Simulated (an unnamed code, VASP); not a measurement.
BAs: VASP beside the unnamed code

```
B As
1.0
    -0.05700    2.40662    2.40662
     2.40662   -0.05700    2.40662
     2.40662    2.40662   -0.05700
B As
1 1
Direct
  0.99916 0.99916 0.99916
  0.25084 0.25084 0.25084
```

Change from the starting cell: epitaxial_111 strain +3.0%.

Alike in both runs: task single point; functional HSE06; k mesh 6 × 6 × 6; no spin polarisation.

|  | VASP | unnamed code |
| --- | --- | --- |
| version | VASP 6.6.1 | unnamed code |
| potentials or method | VASP PAW PBE potentials, release 64 (B, As) | plane waves, PAW |
| plane-wave cutoff (eV) | 520 | 420 |
| occupations | gaussian, width 0.01 eV | fixed |
| valence electrons in the cell | 8 | 18 |

|  | VASP | unnamed code | unnamed code less VASP |
| --- | --- | --- | --- |
| gap on the k mesh at the Fermi level (eV) | 1.82 | 1.80 | -0.011 |
| pressure (GPa) | -7.9 | -7.7 | +0.15 |
| traceless stress, the component that is largest in VASP (GPa) | 3.33 | 3.33 | -0.001 |
| rms of the force components (eV/Å) | 0.008 | 0.007 | -0.0004 |

Atom by atom the forces differ by 0.000 eV/Å (rms over components). VASP's potentials hold 8 valence electrons a cell and the unnamed code's 18, so a difference there can come from the potentials and not from the codes. The unnamed code's warnings: stress exchange threshold loose, stress scf threshold loose.

Run times:

- unnamed code: 19 s of wall time on 1 NVIDIA H100 GPU, with 2 threads of an AMD EPYC 7R13 (Zen 3).

Each run was timed once on a host shared with other jobs, which can slow it. A run may also have computed things that aren't shown. The unnamed code was a development build. These times show the scale of the cost.
